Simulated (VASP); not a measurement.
# Ir in VASP: single point with PBE

Aim: the single point of Ir with PBE.

Program: VASP 6.6.1. These are calculated values, not measurements. Logs are shortened: lines on timing, memory, paths and dates and some standing lists are left out, and cuts for length are marked.

**1. The cell of the first run**

The cell holds a slab with vacuum, 12 atoms: a = 5.474 Å, b = 5.474 Å, c = 22.343 Å, α = 90.00°, β = 90.00°, γ = 120.00°.

**2. Single point, PBE**

Input file INCAR:

```
PREC = Accurate
ENCUT = 400
EDIFF = 1E-6
ISMEAR = 0
SIGMA = 0.1
LREAL = F
LASPH = T
NELM = 120
ALGO = Normal
ISIF = 2
LWAVE = F
LCHARG = T
LDIPOL = T
IDIPOL = 3
DIPOL = 0.5 0.5 0.276
GGA = PE
LELF = T
LVHAR = T
LVACPOTAV = T
NBANDS = 66
GGA_COMPAT = F
NELMDL = -8
```

Input file KPOINTS:

```
regular mesh
0
Gamma
  6 6 1
```

Input file POSCAR:

```
Ir
1.0
    5.4739356551      0.0000000000      0.0000000000
   -2.7369678276      4.7405673360      0.0000000000
    0.0000000000      0.0000000000     22.3428625878
Ir
12
Direct
    0.3333333333      0.1666666667      0.1790280894
    0.3333333333      0.6666666667      0.1790280894
    0.8333333333      0.1666666667      0.1790280894
    0.8333333333      0.6666666667      0.1790280894
    0.1666666667      0.3333333333      0.2762161752
    0.1666666667      0.8333333333      0.2762161752
    0.6666666667      0.3333333333      0.2762161752
    0.6666666667      0.8333333333      0.2762161752
    0.0000000000      0.0000000000      0.3734016872
    0.0000000000      0.5000000000      0.3734016872
    0.5000000000      0.0000000000      0.3734016872
    0.5000000000      0.5000000000      0.3734016872
```

Potentials or basis: VASP PAW PBE potentials, release 64 (Ir).

Command:

```sh
$ cat potpaw_PBE.64/Ir/POTCAR > POTCAR
$ mpirun -np 1 vasp_std > vasp.out
```

OUTCAR:

```text
PREC = Accurate
   ENCUT = 400
   EDIFF = 1E-6
   ISMEAR = 0
   LREAL = F
   LASPH = T
   NELM = 120
   ISIF = 2
   GGA = PE
   NELMDL = -8

 ion  position               nearest neighbor table
   1  0.333  0.167  0.179-   5 2.69   7 2.69   6 2.69   4 2.74   4 2.74   3 2.74   3 2.74   2 2.74
                             2 2.74
   2  0.333  0.667  0.179-   6 2.69   8 2.69   5 2.69   3 2.74   3 2.74   4 2.74   4 2.74   1 2.74
                             1 2.74
   3  0.833  0.167  0.179-   7 2.69   5 2.69   8 2.69   2 2.74   2 2.74   1 2.74   1 2.74   4 2.74
                             4 2.74
   4  0.833  0.667  0.179-   8 2.69   6 2.69   7 2.69   1 2.74   1 2.74   2 2.74   2 2.74   3 2.74
                             3 2.74
   5  0.167  0.333  0.276-  12 2.69   9 2.69  10 2.69   1 2.69   3 2.69   2 2.69   8 2.74   8 2.74
                             7 2.74   7 2.74   6 2.74   6 2.74
   6  0.167  0.833  0.276-  11 2.69  10 2.69   9 2.69   2 2.69   4 2.69   1 2.69   7 2.74   7 2.74
                             8 2.74   8 2.74   5 2.74   5 2.74
   7  0.667  0.333  0.276-  10 2.69  11 2.69  12 2.69   3 2.69   1 2.69   4 2.69   6 2.74   6 2.74
                             5 2.74   5 2.74   8 2.74   8 2.74
   8  0.667  0.833  0.276-   9 2.69  12 2.69  11 2.69   4 2.69   2 2.69   3 2.69   5 2.74   5 2.74
                             6 2.74   6 2.74   7 2.74   7 2.74
   9  0.000  0.000  0.373-   8 2.69   5 2.69   6 2.69  12 2.74  12 2.74  11 2.74  11 2.74  10 2.74
[... 14 lines left out ...]
 A1 = (   5.4739356551,   0.0000000000,   0.0000000000)
 A2 = (  -2.7369678276,   4.7405673360,   0.0000000000)
 A3 = (   0.0000000000,   0.0000000000,  22.3428625878)

Analysis of symmetry for initial positions (statically):
=====================================================================
 Subroutine PRICEL returns following result:

  LATTYP: Found a hexagonal cell.
 ALAT       =     2.7369678276
 C/A-ratio  =     8.1633632529

  Lattice vectors:

 A1 = (   2.7369678276,   0.0000000000,   0.0000000000)
 A2 = (  -1.3684839138,   2.3702836680,   0.0000000000)
 A3 = (   0.0000000000,   0.0000000000,  22.3428625878)

   4 primitive cells build up your supercell.

 Routine SETGRP: Setting up the symmetry group for a
 hexagonal supercell.

 Subroutine GETGRP returns: Found 12 space group operations
 (whereof  6 operations were pure point group operations)
 out of a pool of 24 trial point group operations.

The static configuration has the point symmetry C_3v.
 The point group associated with its full space group is D_3d.

Analysis of symmetry for dynamics (positions and initial velocities):
=====================================================================
 Subroutine PRICEL returns following result:

  LATTYP: Found a hexagonal cell.
 ALAT       =     2.7369678276
 C/A-ratio  =     8.1633632529

  Lattice vectors:

 A1 = (   2.7369678276,   0.0000000000,   0.0000000000)
 A2 = (  -1.3684839138,   2.3702836680,   0.0000000000)
 A3 = (   0.0000000000,   0.0000000000,  22.3428625878)

   4 primitive cells build up your supercell.

 Routine SETGRP: Setting up the symmetry group for a
 hexagonal supercell.

 Subroutine GETGRP returns: Found 12 space group operations
 (whereof  6 operations were pure point group operations)
 out of a pool of 24 trial point group operations.

The dynamic configuration has the point symmetry C_3v.
 The point group associated with its full space group is D_3d.

 Subroutine INISYM returns: Found 12 space group operations
 (whereof  6 operations are pure point group operations),
 and found     4 'primitive' translations

----------------------------------------------------------------------------------------

                                     Primitive cell

  volume of cell :     144.9469

  direct lattice vectors                    reciprocal lattice vectors
     2.736967828  0.000000000  0.000000000     0.365367831  0.210945216  0.000000000
    -1.368483914  2.370283668  0.000000000     0.000000000  0.421890432  0.000000000
     0.000000000  0.000000000 22.342862588     0.000000000  0.000000000  0.044757022

  length of vectors
     2.736967828  2.736967828 22.342862588     0.421890432  0.421890432  0.044757022

  position of ions in fractional coordinates (direct lattice)
     0.666666667  0.333333333  0.179028089
     0.333333333  0.666666667  0.276216175
     1.000000000  0.000000000  0.373401687

  ion indices of the primitive-cell ions
   primitive index   ion index
                 1           1
                 2           5
                 3          11

----------------------------------------------------------------------------------------

 KPOINTS: regular mesh

Automatic generation of k-mesh.
 Grid dimensions read from file:
 generate k-points for:    6    6    1

 Generating k-lattice:

  Cartesian coordinates                     Fractional coordinates (reciprocal lattice)
     0.030447319  0.017578768  0.000000000     0.166666667  0.000000000  0.000000000
     0.000000000  0.035157536  0.000000000     0.000000000  0.166666667  0.000000000
     0.000000000  0.000000000  0.044757022     0.000000000  0.000000000  1.000000000

  Length of vectors
     0.035157536  0.035157536  0.044757022

  Shift w.r.t. Gamma in fractional coordinates (k-lattice)
     0.000000000  0.000000000  0.000000000

 Subroutine IBZKPT returns following result:
 ===========================================

 Found      7 irreducible k-points:

 Following reciprocal coordinates:
            Coordinates               Weight
  0.000000  0.000000  0.000000      1.000000
  0.166667  0.000000  0.000000      6.000000
  0.333333 -0.000000  0.000000      6.000000
  0.500000 -0.000000  0.000000      3.000000
  0.166667  0.166667  0.000000      6.000000
  0.333333  0.166667  0.000000     12.000000
  0.333333  0.333333  0.000000      2.000000
   k-points           NKPTS =      7   k-points in BZ     NKDIM =      7   number of bands    NBANDS=     66
   number of dos      NEDOS =    301   number of ions     NIONS =     12
   total plane-waves  NPLWV = 194400
   dimension x,y,z NGX =    36 NGY =   36 NGZ =  150
   dimension x,y,z NGXF=    72 NGYF=   72 NGZF=  300
   ions per type =              12
   NGX,Y,Z   is equivalent  to a cutoff of  10.93, 10.93, 11.16 a.u.
   NGXF,Y,Z  is equivalent  to a cutoff of  21.87, 21.87, 22.32 a.u.
 SYSTEM =  unknown system
   PREC   = accura    normal or accurate (medium, high low for compatibility)
   ISTART =      0    job   : 0-new  1-cont  2-samecut
   ICHARG =      2    charge: 1-file 2-atom 10-const
   ISPIN  =      1    spin polarized calculation?
   LNONCOLLINEAR =      F non collinear calculations
   LSORBIT =      F    spin-orbit coupling
   LASPH  =      T    aspherical Exc in radial PAW
   ENCUT  =  400.0 eV  29.40 Ry    5.42 a.u.   8.93  8.93 36.44*2*pi/ulx,y,z
   NELM   =    120;   NELMIN=  2; NELMDL= -8     # of ELM steps
   EDIFF  = 0.1E-05   stopping-criterion for ELM
   LREAL  =      F    real-space projection
   EDIFFG = 0.1E-04   stopping-criterion for IOM
   NSW    =      0    number of steps for IOM
   IBRION =     -1    ionic relax: 0-MD 1-quasi-New 2-CG
   NFREE  =      0    steps in history (QN), initial steepest desc. (CG)
   ISIF   =      2    stress and relaxation
   ISYM   =      2    0-nonsym 1-usesym 2-fastsym
   POTIM  = 0.5000    time-step for ionic-motion
   TEBEG  =    0.0;   TEEND  =   0.0 temperature during run
   PSTRESS=    0.0 pullay stress
   NELECT =     108.0000    total number of electrons
   NUPDOWN=      -1.0000    fix difference up-down
   EMIN   =  10.00;   EMAX   =-10.00  energy-range for DOS
   EFERMI =   0.00;   METHOD = LEGACY
   ISMEAR =     0;   SIGMA  =   0.10  broadening in eV -4-tet -1-fermi 0-gaus
   EFERMI_NEDOS =   21; number of points for ismear=-14 and -15
   IALGO  =     38    algorithm
   IMIX   =      4    mixing-type and parameters
     AMIX     =   0.40;   BMIX     =  1.00
     AMIX_MAG =   1.60;   BMIX_MAG =  1.00
  volume/ion in A,a.u.               =      48.32       326.05
  Fermi-wavevector in a.u.,A,eV,Ry     =   0.934960  1.766819 11.893542  0.874151
  Thomas-Fermi vector in A             =   2.061819
   LORBIT       =      0    0 simple, 1 ext, 2 COOP (PROOUT), +10 PAW based schemes
   GGA     = PE    functional components
   LHFCALC =     F    Hartree Fock is set to
   AEXX    =    0.0000 exact exchange contribution
   IVDW    =     0    specifies the selected vdW correction
   LEPSILON=     F    determine dielectric tensor
   LRPA    =     F    only Hartree local field effects (RPA)
 non-spin polarized calculation
 Gauss-broadening in eV      SIGMA  =   0.10
  energy-cutoff  :      400.00
  volume of cell :      579.79
 maximum number of plane-waves:     10569
 NGX is ok and might be reduce to    36

 dipolmoment           0.000000      0.000000      0.000092 electrons x Angstroem

 number of electron     108.0000015 magnetization

 dipolmoment           0.000000      0.000000     -0.000751 electrons x Angstroem

 Free energy of the ion-electron system (eV)
  ---------------------------------------------------
  ext. energy  EPLUGINS =         0.00000000
  ---------------------------------------------------
  free energy    TOTEN  =       -98.72997348 eV

  energy without entropy =      -98.64994436  energy(sigma->0) =      -98.68995892

 E-fermi :  -0.7570     XC(G=0):  -5.0116

 val. band max:       -0.8010279460   @ k =   0.1667   0.1667   0.0000
 cond. band min:      -0.7062005666   @ k =   0.3333  -0.0000   0.0000
 fundamental gap:      0.0948273794
 Fermi energy:        -0.7570115059

 k-point     1 :       0.0000    0.0000    0.0000
  band No.  band energies     occupation
      1     -10.8440      2.00000
      2      -8.7117      2.00000
      3      -8.3925      2.00000
      4      -8.1520      2.00000
      5      -8.1520      2.00000
      6      -8.1520      2.00000
[... 472 lines left out ...]
     65      -0.3111      0.00000
     66      -0.2848      0.00000

------------------------ aborting loop because EDIFF is reached ----------------------------------------

  FORCE on cell =-STRESS in cart. coord.  units (eV):
  Direction    XX          YY          ZZ          XY          YZ          ZX
  --------------------------------------------------------------------------------------
  -------------------------------------------------------------------------------------
  Total      -11.8832287    -11.8832287      0.6206524      0.0000000      0.0000000     -0.0000000
  in kB      -32.8379636    -32.8379636      1.7151030      0.0000000      0.0000000     -0.0000000
  external PRESSURE =     -21.3202747 kB  Pullay stress =       0.0000000 kB

 VOLUME and BASIS-vectors are now :
 -----------------------------------------------------------------------------
  energy-cutoff  :      400.00
  volume of cell :      579.79
      direct lattice vectors                 reciprocal lattice vectors
     5.473935655  0.000000000  0.000000000     0.182683916  0.105472608  0.000000000
    -2.736967828  4.740567336  0.000000000     0.000000000  0.210945216  0.000000000
     0.000000000  0.000000000 22.342862588     0.000000000  0.000000000  0.044757022

 POSITION                                       TOTAL-FORCE (eV/Angst)
 -----------------------------------------------------------------------------------
      1.36848      0.79009      4.00000        -0.000000     -0.000000     -0.036182
     -0.00000      3.16038      4.00000        -0.000000      0.000000     -0.036182
      4.10545      0.79009      4.00000        -0.000000      0.000000     -0.036182
      2.73697      3.16038      4.00000        -0.000000      0.000000     -0.036182
      0.00000      1.58019      6.17146        -0.000000      0.000000      0.000000
     -1.36848      3.95047      6.17146        -0.000000     -0.000000      0.000000
      2.73697      1.58019      6.17146         0.000000      0.000000      0.000000
      1.36848      3.95047      6.17146         0.000000     -0.000000      0.000000
      0.00000      0.00000      8.34286         0.000000     -0.000000      0.036182
     -1.36848      2.37028      8.34286         0.000000     -0.000000      0.036182
      2.73697      0.00000      8.34286         0.000000      0.000000      0.036182
      1.36848      2.37028      8.34286         0.000000     -0.000000      0.036182
 -----------------------------------------------------------------------------------
    total drift:                                0.000000     -0.000000     -0.090063

  FREE ENERGIE OF THE ION-ELECTRON SYSTEM (eV)
  ---------------------------------------------------
  free  energy   TOTEN  =       -98.7299734799 eV

  energy  without entropy=      -98.6499443577  energy(sigma->0) =      -98.68995892

 vacuum level on the upper side and lower side of the slab         4.581         4.586
```

Wall time 9.6 min (1 thread of Intel Xeon (Emerald Rapids), shared host); peak memory 0.49 GiB.

What came out:

| Item | Value |
| --- | --- |
| Free energy | -98.7300 eV |
| Largest force | 0.036 eV/Å |
| Band gap on the k mesh | zero (bands 54 and 55 overlap by 1.12 eV) |

Forces on the atoms (eV/Å):
```
Ir   0.000  0.000 -0.036
Ir   0.000  0.000 -0.036
Ir   0.000  0.000 -0.036
Ir   0.000  0.000 -0.036
Ir   0.000  0.000  0.000
Ir   0.000  0.000  0.000
Ir   0.000  0.000  0.000
Ir   0.000  0.000  0.000
Ir   0.000  0.000  0.036
Ir   0.000  0.000  0.036
Ir   0.000  0.000  0.036
Ir   0.000  0.000  0.036
```

Levels at points of the mesh, in eV from the Fermi level:
```
           k point  band 51  band 52  band 53  band 54  band 55  band 56  band 57  band 58
(0.00, 0.00, 0.00)     0.51     0.51     0.51     0.71     0.71     0.86     0.86     0.86
(0.50, 0.00, 0.00)    -0.86    -0.86    -0.44    -0.44    -0.41    -0.41    -0.30    -0.30
```

Caveat: spin-orbit coupling is left out, which moves the levels of the heavy elements.

The gap in the log of VASP goes by the Fermi energy; the results here count the filled bands.